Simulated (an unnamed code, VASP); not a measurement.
# TiC: VASP beside the unnamed code

Contents of POSCAR:

```
TiC
1.0
    0.0000000000      2.1800617706      2.1800617706
    2.1800617706      0.0000000000      2.1800617706
    2.1800617706      2.1800617706      0.0000000000
Ti C
1 1
Direct
    0.0000000000      0.0000000000      0.0000000000
    0.5000000000      0.5000000000      0.5000000000
```

INCAR.step1

```
SYSTEM = TiC
ALGO = Normal
EDIFF = 1E-5
ENCUT = 520
GGA = PE
ISIF = 2
ISMEAR = -1
LASPH = .TRUE.
LREAL = .FALSE.
LWAVE = .TRUE.
NBANDS = 15
NELM = 100
PREC = Accurate
SIGMA = 0.05
```

The input INCAR.step2:

```
SYSTEM = TiC
ALGO = Normal
EDIFF = 1E-6
ENCUT = 520
GGA = PE
HFSCREEN = 0.2079
ISIF = 2
ISMEAR = -1
ISTART = 1
LASPH = .TRUE.
LCHARG = .TRUE.
LELF = .TRUE.
LHFCALC = .TRUE.
LREAL = .FALSE.
LVHAR = .TRUE.
LWAVE = .FALSE.
NBANDS = 15
NELM = 100
PREC = Accurate
PRECFOCK = Normal
SIGMA = 0.05
```

Contents of KPOINTS:

```
k-points
0
G
  6 6 6
  0 0 0
```

File input:

```
crystal:
  lattice:
    - [0.0, 2.1800617706, 2.1800617706]
    - [2.1800617706, 0.0, 2.1800617706]
    - [2.1800617706, 2.1800617706, 0.0]
  atoms:
    - { symbol: Ti, position: [0.0, 0.0, 0.0] }
    - { symbol: C, position: [0.5, 0.5, 0.5] }
hamiltonian:
  xc: hse06
  pseudopotentials: { kind: paw }
kpoints:
  mp_grid: { grid: [6, 6, 6] }
scf:
  occupations: { method: fermi_dirac, width: 0.05 }
output:
  forces: true
  stress: true
  eigenvalues: true
```

Alike in both runs: task single point; functional HSE06; k mesh 6 × 6 × 6; occupations fermi-dirac, width 0.05 eV; no spin polarisation.

|  | VASP | unnamed code |
| --- | --- | --- |
| version | VASP 6.6.1 | unnamed code |
| potentials or method | VASP PAW PBE potentials, release 64 (Ti_sv, C) | unnamed-code PAW |
| plane-wave cutoff (eV) | 520 | 420 |
| valence electrons in the cell | 16 | 16 |

|  | VASP | unnamed code | unnamed code less VASP |
| --- | --- | --- | --- |
| gap on the k mesh at the Fermi level (eV) | none | none | - |
| pressure (GPa) | -9.6 | -9.5 | +0.02 |

A gap of «none» marks a metal or a gap that the smearing closes. The functional is the same, so the differences come from potentials, cutoffs and numerics.

The k mesh is coarse, so the values compare programs but aren't converged.

Time and hardware:

- unnamed code: 9.5 s of wall time on 1 NVIDIA H100 GPU, with 2 threads of an AMD EPYC 7R13 (Zen 3).

Each run was timed once on a host shared with other jobs, which can slow it. A run may also have computed things that aren't shown. The unnamed code was a development build. These times show the scale of the cost.
